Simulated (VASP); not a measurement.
Input of a VASP 6.6.1 run:

The input INCAR:

```
SYSTEM = GdRu3
PREC     = Accurate       ! precision mode
ENCUT    = 690            ! plane-wave cutoff, eV
EDIFF    = 1E-6           ! SCF threshold, eV
ISMEAR   = 0              ! smearing method
SIGMA    = 0.05           ! smearing width, eV
LREAL    = .False.        ! projectors in reciprocal space
LASPH    = .True.         ! aspherical terms in the spheres
NELM     = 300            ! most SCF steps
ALGO     = All            ! electronic algorithm
ISIF     = 2              ! what is computed and relaxed
LWAVE    = .False.        ! write WAVECAR
LCHARG   = .True.         ! write CHGCAR
ISPIN    = 2              ! spin polarisation
MAGMOM   = 7.77 -0.48 -0.48 -0.48 ! initial moments
LORBIT   = 11             ! projections on sites
LMAXMIX  = 6              ! l up to which the mixer works
LDAU     = .True.         ! DFT+U
LDAUTYPE = 2            
LDAUL    = 3 -1           ! shell
LDAUU    = 6 0            ! U, eV
LDAUJ    = 0 0          
LDAUPRINT= 1            
GGA      = PE             ! functional
LVHAR    = .True.       
NBANDS   = 42             ! bands
GGA_COMPAT= .False.      
ISEARCH  = 1            
KPAR     = 4
```

Contents of KPOINTS:

```
Automatic mesh
0
Gamma
  8 8 8
  0 0 0
```

POSCAR

```
GdRu3
1.0
    4.1997089903      0.0000000000      0.0000000000
    0.0000000000      4.1997089903      0.0000000000
    0.0000000000      0.0000000000      4.1997089903
Gd Ru
1 3
Direct
    0.0000000000      0.0000000000      0.0000000000
    0.0000000000      0.5000000000      0.5000000000
    0.5000000000      0.5000000000      0.0000000000
    0.5000000000      0.0000000000      0.5000000000
```

Potentials or basis: VASP PAW PBE potentials, release 64 (Gd, Ru_pv).

Launch:

```console
$ cat potpaw_PBE.64/Gd/POTCAR potpaw_PBE.64/Ru_pv/POTCAR > POTCAR
$ mpirun -np 4 vasp_std > vasp.out
```

Question: Estimate the pressure.

Answer: -12.7 GPa.

Question: Estimate the net moment.

Answer: 5.88 μB per cell.

Question: What does it give for the site moments?

Answer: Gd +6.91; Ru -0.43 μB.

Eigenvalues of the final occupation matrices:
```
    site  spin  trace                         eigenvalues
site 1 f     1   6.93  0.99 0.99 0.99 0.99 0.99 0.99 0.99
site 1 f     2   0.05  0.00 0.00 0.00 0.01 0.01 0.01 0.01
```

Caveat: the cell stands under tension; spin-orbit coupling is left out, which moves the levels of the heavy elements.

Cost: the PBE+U single point behind this (4 atoms in its input) took 3.5 min (wall time) on 4 MPI ranks of Intel Xeon Platinum 8259CL (Skylake/Cascade Lake). The host was shared with other jobs, which can slow a run.
